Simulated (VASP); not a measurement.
# MgVCl2O (Cm) in VASP: single point with PBE

Aim: the single point of MgVCl2O with PBE.

All numbers are computed with VASP 6.6.1; they aren't measurements. Logs are shortened: lines on timing, memory, paths and dates and some standing lists are left out, and cuts for length are marked.

## Step 1: The cell of the first run

The structure is monoclinic, space group Cm (No. 8). The conventional cell has a = 13.241 Å, b = 3.923 Å, c = 4.318 Å, α = 90.00°, β = 108.86°, γ = 90.00°. V (site symmetry m) has 2 O at 2.16 Å and 4 Cl at 2.54 to 2.58 Å and 4 Mg at 2.91 to 2.93 Å within 3.0 Å. Cl (site symmetry m) has 2 V at 2.54 Å and 2 Mg at 2.75 to 2.80 Å and 1 Cl at 3.29 Å and 4 O at 3.35 to 3.38 Å within 3.4 Å. Within 3.4 Å of Cl (site symmetry m) lie 2 V at 2.58 Å and 2 Mg at 2.65 to 2.66 Å and 1 Cl at 3.29 Å and 4 O at 3.33 Å. Within 3.0 Å of Mg (site symmetry m) lie 2 O at 1.96 Å and 4 Cl at 2.65 to 2.80 Å and 4 V at 2.91 to 2.93 Å. O (site symmetry m) has 2 Mg at 1.96 Å and 2 V at 2.16 Å within 2.6 Å.

## Step 2: Single point, PBE

File INCAR:

```
SYSTEM = MgVCl2O
PREC = Accurate
ENCUT = 520
EDIFF = 1E-6
ISMEAR = -1
SIGMA = 0.05
LREAL = .False.
LASPH = .True.
NELM = 80
ALGO = Normal
ISIF = 2
LWAVE = .False.
LCHARG = .False.
GGA = PE
NBANDS = 26
```

File KPOINTS:

```
Automatic mesh
0
Gamma
  7 7 7
  0 0 0
```

File POSCAR:

```
MgVCl2O
1.0
    6.6203369699     -1.9615760065      0.0000000000
    6.6203369699      1.9615760065      0.0000000000
   -1.3957237544      0.0000000000      4.0863273679
V Cl Mg O
1 2 1 1
Direct
    0.0014305000      0.0014305000      0.9784580000
    0.6302280000      0.6302280000      0.1115470000
    0.3677760000      0.3677760000      0.8464830000
    0.4909220000      0.4909220000      0.4664290000
    0.9960985000      0.9960985000      0.4735920000
```

Potentials or basis: VASP PAW PBE potentials, release 64 (V_sv, Cl, Mg, O).

Command:

```bash
$ cat potpaw_PBE.64/V_sv/POTCAR potpaw_PBE.64/Cl/POTCAR potpaw_PBE.64/Mg/POTCAR potpaw_PBE.64/O/POTCAR > POTCAR
$ mpirun -np 1 vasp_std > vasp.out
```

OUTCAR:

```text
SYSTEM = MgVCl2O
   PREC = Accurate
   ENCUT = 520
   EDIFF = 1E-6
   ISMEAR = -1
   LREAL = .False.
   LASPH = .True.
   NELM = 80
   ISIF = 2
   GGA = PE

 ion  position               nearest neighbor table
   1  0.001  0.001  0.978-   5 2.16   5 2.16   2 2.54   2 2.54   3 2.58   3 2.58   4 2.91   4 2.91
                             4 2.93   4 2.93
   2  0.630  0.630  0.112-   1 2.54   1 2.54   4 2.75   4 2.80
   3  0.368  0.368  0.846-   1 2.58   1 2.58   4 2.65   4 2.66
   4  0.491  0.491  0.466-   5 1.96   5 1.96   3 2.65   3 2.66   2 2.75   2 2.80   1 2.91   1 2.91
                             1 2.93   1 2.93
   5  0.996  0.996  0.474-   4 1.96   4 1.96   1 2.16   1 2.16

  LATTYP: Found a base centered monoclinic cell.
 ALAT       =    13.2406739398
 B/A-ratio  =     0.2962954930
 C/A-ratio  =     0.3261250072
 COS(beta)  =    -0.3232252480

  Lattice vectors:

 A1 = (   6.6203369699,  -1.9615760065,   0.0000000000)
 A2 = (   6.6203369699,   1.9615760065,   0.0000000000)
 A3 = (  -1.3957237544,   0.0000000000,   4.0863273679)

Analysis of symmetry for initial positions (statically):
=====================================================================
 Subroutine PRICEL returns:
 Original cell was already a primitive cell.

 Routine SETGRP: Setting up the symmetry group for a
 base centered monoclinic supercell.

 Subroutine GETGRP returns: Found  2 space group operations
 (whereof  2 operations were pure point group operations)
 out of a pool of  4 trial point group operations.

The static configuration has the point symmetry C_1h.

Analysis of symmetry for dynamics (positions and initial velocities):
=====================================================================
 Subroutine PRICEL returns:
 Original cell was already a primitive cell.

 Routine SETGRP: Setting up the symmetry group for a
 base centered monoclinic supercell.

 Subroutine GETGRP returns: Found  2 space group operations
 (whereof  2 operations were pure point group operations)
 out of a pool of  4 trial point group operations.

The dynamic configuration has the point symmetry C_1h.

 Subroutine INISYM returns: Found  2 space group operations
 (whereof  2 operations are pure point group operations),
 and found     1 'primitive' translations

----------------------------------------------------------------------------------------

                                     Primitive cell

  volume of cell :     106.1325

  direct lattice vectors                    reciprocal lattice vectors
     6.620336970 -1.961576007  0.000000000     0.075524857 -0.254897082  0.025796229
     6.620336970  1.961576007  0.000000000     0.075524857  0.254897082  0.025796229
    -1.395723754  0.000000000  4.086327368     0.000000000  0.000000000  0.244718523

  length of vectors
     6.904827443  6.904827443  4.318114885     0.267099180  0.267099180  0.244718523

  position of ions in fractional coordinates (direct lattice)
     0.001430500  0.001430500  0.978458000
     0.630228000  0.630228000  0.111547000
     0.367776000  0.367776000  0.846483000
     0.490922000  0.490922000  0.466429000
     0.996098500  0.996098500  0.473592000

  ion indices of the primitive-cell ions
   primitive index   ion index
                 1           1
                 2           2
                 3           3
                 4           4
                 5           5

----------------------------------------------------------------------------------------

 KPOINTS: Automatic mesh

Automatic generation of k-mesh.
 Grid dimensions read from file:
 generate k-points for:    7    7    7

 Generating k-lattice:

  Cartesian coordinates                     Fractional coordinates (reciprocal lattice)
     0.010789265 -0.036413869  0.003685176     0.142857143  0.000000000 -0.000000000
     0.010789265  0.036413869  0.003685176     0.000000000  0.142857143 -0.000000000
     0.000000000  0.000000000  0.034959789     0.000000000  0.000000000  0.142857143

  Length of vectors
     0.038157026  0.038157026  0.034959789

  Shift w.r.t. Gamma in fractional coordinates (k-lattice)
     0.000000000  0.000000000  0.000000000

 Subroutine IBZKPT returns following result:
 ===========================================

 Found    100 irreducible k-points:

 Following reciprocal coordinates:
            Coordinates               Weight
  0.000000  0.000000  0.000000      1.000000
  0.142857  0.000000  0.000000      4.000000
  0.285714  0.000000  0.000000      4.000000
  0.428571  0.000000  0.000000      4.000000
  0.142857  0.142857  0.000000      2.000000
  0.285714  0.142857  0.000000      4.000000
[... 16 lines left out ...]
 -0.142857 -0.000000  0.142857      4.000000
  0.142857  0.142857  0.142857      2.000000
 [... further k-points ...]
   k-points           NKPTS =    100   k-points in BZ     NKDIM =    100   number of bands    NBANDS=     26
   number of dos      NEDOS =    301   number of ions     NIONS =      5
   total plane-waves  NPLWV =  93312
   dimension x,y,z NGX =    54 NGY =   54 NGZ =   32
   dimension x,y,z NGXF=   108 NGYF=  108 NGZF=   64
   ions per type =               1   2   1   1
   NGX,Y,Z   is equivalent  to a cutoff of  13.00, 13.00, 12.32 a.u.
   NGXF,Y,Z  is equivalent  to a cutoff of  26.00, 26.00, 24.64 a.u.
 SYSTEM =  MgVCl2O
   PREC   = accura    normal or accurate (medium, high low for compatibility)
   ISTART =      0    job   : 0-new  1-cont  2-samecut
   ICHARG =      2    charge: 1-file 2-atom 10-const
   ISPIN  =      1    spin polarized calculation?
   LNONCOLLINEAR =      F non collinear calculations
   LSORBIT =      F    spin-orbit coupling
   LASPH  =      T    aspherical Exc in radial PAW
   ENCUT  =  520.0 eV  38.22 Ry    6.18 a.u.  12.84 12.84  8.03*2*pi/ulx,y,z
   NELM   =     80;   NELMIN=  2; NELMDL= -5     # of ELM steps
   EDIFF  = 0.1E-05   stopping-criterion for ELM
   LREAL  =      F    real-space projection
   EDIFFG = 0.1E-04   stopping-criterion for IOM
   NSW    =      0    number of steps for IOM
   IBRION =     -1    ionic relax: 0-MD 1-quasi-New 2-CG
   NFREE  =      0    steps in history (QN), initial steepest desc. (CG)
   ISIF   =      2    stress and relaxation
   ISYM   =      2    0-nonsym 1-usesym 2-fastsym
   POTIM  = 0.5000    time-step for ionic-motion
   TEBEG  =    0.0;   TEEND  =   0.0 temperature during run
   PSTRESS=    0.0 pullay stress
   NELECT =      35.0000    total number of electrons
   NUPDOWN=      -1.0000    fix difference up-down
   EMIN   =  10.00;   EMAX   =-10.00  energy-range for DOS
   EFERMI =   0.00;   METHOD = LEGACY
   ISMEAR =    -1;   SIGMA  =   0.05  broadening in eV -4-tet -1-fermi 0-gaus
   EFERMI_NEDOS =   21; number of points for ismear=-14 and -15
   IALGO  =     38    algorithm
   IMIX   =      4    mixing-type and parameters
     AMIX     =   0.40;   BMIX     =  1.00
     AMIX_MAG =   1.60;   BMIX_MAG =  1.00
  volume/ion in A,a.u.               =      21.23       143.24
  Fermi-wavevector in a.u.,A,eV,Ry     =   1.131049  2.137373 17.405547  1.279272
  Thomas-Fermi vector in A             =   2.267747
   LORBIT       =      0    0 simple, 1 ext, 2 COOP (PROOUT), +10 PAW based schemes
   GGA     = PE    functional components
   LHFCALC =     F    Hartree Fock is set to
   AEXX    =    0.0000 exact exchange contribution
   IVDW    =     0    specifies the selected vdW correction
   LEPSILON=     F    determine dielectric tensor
   LRPA    =     F    only Hartree local field effects (RPA)
 non-spin polarized calculation
  energy-cutoff  :      520.00
  volume of cell :      106.13
 maximum number of plane-waves:      2878
 NGX is ok and might be reduce to    54

 number of electron      34.9999999 magnetization

 Free energy of the ion-electron system (eV)
  ---------------------------------------------------
  ext. energy  EPLUGINS =         0.00000000
  ---------------------------------------------------
  free energy    TOTEN  =       -25.87584070 eV

  energy without entropy =      -25.79941187  energy(sigma->0) =      -25.83762628

 E-fermi :   3.7175     XC(G=0):  -8.3915

 val. band max:        3.7160469554   @ k =  -0.4286   0.2857   0.1429
 cond. band min:       3.7183327224   @ k =   0.4286   0.1429   0.4286
 fundamental gap:      0.0022857670
 Fermi energy:         3.7174761536

 k-point     1 :       0.0000    0.0000    0.0000
  band No.  band energies     occupation
      1     -61.0178      2.00000
      2     -35.0802      2.00000
      3     -34.8732      2.00000
      4     -34.7478      2.00000
      5     -15.7416      2.00000
      6     -13.6120      2.00000
[... 18 lines left out ...]
     25       8.9240      0.00000
     26       9.6278      0.00000

 k-point     2 :       0.1429    0.0000    0.0000
  band No.  band energies     occupation
      1     -61.0177      2.00000
      2     -35.0800      2.00000
      3     -34.8728      2.00000
      4     -34.7503      2.00000
      5     -15.7107      2.00000
      6     -13.5871      2.00000
[... 18 lines left out ...]
     25       9.4882      0.00000
     26       9.7129      0.00000

 k-point     3 :       0.2857    0.0000    0.0000
  band No.  band energies     occupation
      1     -61.0175      2.00000
      2     -35.0798      2.00000
      3     -34.8719      2.00000
      4     -34.7559      2.00000
      5     -15.6400      2.00000
      6     -13.5308      2.00000
[... 572 lines left out ...]
 k-point    23 :      -0.1429   -0.0000    0.1429
  band No.  band energies     occupation
      1     -61.0177      2.00000
      2     -35.0818      2.00000
      3     -34.8727      2.00000
      4     -34.7503      2.00000
      5     -15.6677      2.00000
      6     -13.5865      2.00000
[... 18 lines left out ...]
     25       9.2053      0.00000
     26       9.5399      0.00000

 k-point    24 :       0.1429    0.1429    0.1429
  band No.  band energies     occupation
      1     -61.0178      2.00000
      2     -35.0819      2.00000
      3     -34.8731      2.00000
      4     -34.7478      2.00000
      5     -15.6964      2.00000
      6     -13.5920      2.00000
[... 18 lines left out ...]
     25       8.8976      0.00000
     26       9.4311      0.00000

 [... further k-points ...]

------------------------ aborting loop because EDIFF is reached ----------------------------------------

  FORCE on cell =-STRESS in cart. coord.  units (eV):
  Direction    XX          YY          ZZ          XY          YZ          ZX
  --------------------------------------------------------------------------------------
  -------------------------------------------------------------------------------------
  Total       -1.6378436     -2.1702729     -5.5938202      0.0000000      0.0000000      1.4953872
  in kB      -24.7249049    -32.7624625    -84.4443698      0.0000000      0.0000000     22.5743810
  external PRESSURE =     -47.3105791 kB  Pullay stress =       0.0000000 kB

 VOLUME and BASIS-vectors are now :
 -----------------------------------------------------------------------------
  energy-cutoff  :      520.00
  volume of cell :      106.13
      direct lattice vectors                 reciprocal lattice vectors
     6.620336970 -1.961576007  0.000000000     0.075524857 -0.254897082  0.025796229
     6.620336970  1.961576007  0.000000000     0.075524857  0.254897082  0.025796229
    -1.395723754  0.000000000  4.086327368     0.000000000  0.000000000  0.244718523

 POSITION                                       TOTAL-FORCE (eV/Angst)
 -----------------------------------------------------------------------------------
     -1.34672      0.00000      3.99830        -0.139405      0.000000     -0.053786
      8.18895      0.00000      0.45582        -0.354092      0.000000     -0.141926
      3.68815      0.00000      3.45901         0.305649      0.000000      0.099339
      5.84913      0.00000      1.90598         0.054466      0.000000      0.041283
     12.52801      0.00000      1.93525         0.133383      0.000000      0.055090
 -----------------------------------------------------------------------------------
    total drift:                               -0.000548      0.000000     -0.001001

  FREE ENERGIE OF THE ION-ELECTRON SYSTEM (eV)
  ---------------------------------------------------
  free  energy   TOTEN  =       -25.8758406967 eV

  energy  without entropy=      -25.7994118701  energy(sigma->0) =      -25.83762628
```

Run time: 8.1 min. Hardware: 1 thread of Intel Xeon Platinum 8375C at 2.90GHz (Ice Lake), shared host; peak memory 0.48 GiB.

Results:

| Item | Value |
| --- | --- |
| Free energy | -25.8758 eV |
| Pressure | -4.7 GPa |
| Largest force | 0.381 eV/Å |
| Band gap on the k mesh | zero (an odd number of electrons rules out a gap without spin polarisation) |

Forces in eV/Å, atoms in the order of the input:
```
V   -0.139  0.000 -0.054
Cl  -0.354  0.000 -0.142
Cl   0.306  0.000  0.099
Mg   0.054  0.000  0.041
O    0.133  0.000  0.055
```

Stress tensor (GPa, compression positive):
```
-2.47  0.00  2.26
 0.00 -3.28  0.00
 2.26  0.00 -8.44
```

Levels at points of the mesh, in eV from the Fermi level:
| k point | band 15 | band 16 | band 17 | band 18 | band 19 | band 20 |
| --- | --- | --- | --- | --- | --- | --- |
| (0.00, 0.00, 0.00) | -4.13 | -3.84 | -0.57 | -0.32 | 0.11 | 0.95 |

Caveat: the stress differs along the axes, from -8 to -2 GPa; an odd number of electrons without spin polarisation forces a metal; a magnetic or distorted state may lie lower; the run has no spin polarisation; semilocal functionals often make such compounds metallic where correlation or magnetic order opens a gap, which also shifts bond lengths.
